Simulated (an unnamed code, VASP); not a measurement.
**Two plane-wave programs on CuAu5**

```
Au Cu
1.0
     0.00000    0.00000   -4.67219
    -4.24764   -2.45238    0.00000
     0.00000    4.90475    0.00000
Au Cu
5 1
Direct
  0.75000 0.66667 0.67319
  0.75000 0.99347 0.32681
  0.75000 0.33986 0.00000
  0.25000 0.33333 0.33333
  0.25000 0.00000 0.66667
  0.25000 0.66667 0.00000
```

Alike in both runs: functional PBEsol; k mesh 8 × 12 × 12; occupations gaussian, width 0.1 eV; no spin polarisation.

The unnamed code relaxed the structure, and its values are those at the end. VASP's run is a single point on that final structure, the one shown.

```csv
,VASP,unnamed code
version,VASP 6.6.1,unnamed code
potentials or method,"VASP PAW PBE potentials, release 64 (Au, Cu)","scalar-relativistic, plane waves, PAW"
plane-wave cutoff (eV),520,420
valence electrons in the cell,66,114
```

The unnamed code gave:

* gap on the k mesh at the Fermi level (eV): none
* pressure (GPa): 0.0
* rms of the force components (eV/Å): 0.003

Problem. What did VASP give for the same quantities?

Solution. gap on the k mesh at the Fermi level (eV): none; pressure (GPa): -0.2; rms of the force components (eV/Å): 0.002.

VASP's potentials were made for PBE, not for PBEsol. A gap of «none» marks a metal or a gap that the smearing closes. VASP's potentials hold 66 valence electrons a cell and the unnamed code's 114, so a difference there can come from the potentials and not from the codes.

Spin-orbit coupling is off throughout.

Cost of the runs:

- unnamed code: 184 s of wall time on 1 thread of an Intel Xeon 6975P-C (Granite Rapids), started by `dft run input.yaml --threads 1 --pin off --max-ram 2560MiB --backend cpu --events-out ev --progress --plain --runs-dir out`.

Each time is that of a single run on a shared host, so it is rough. The unnamed code's time covers its whole relaxation, of 6 steps. The unnamed code was a development build. These times show the scale of the cost.
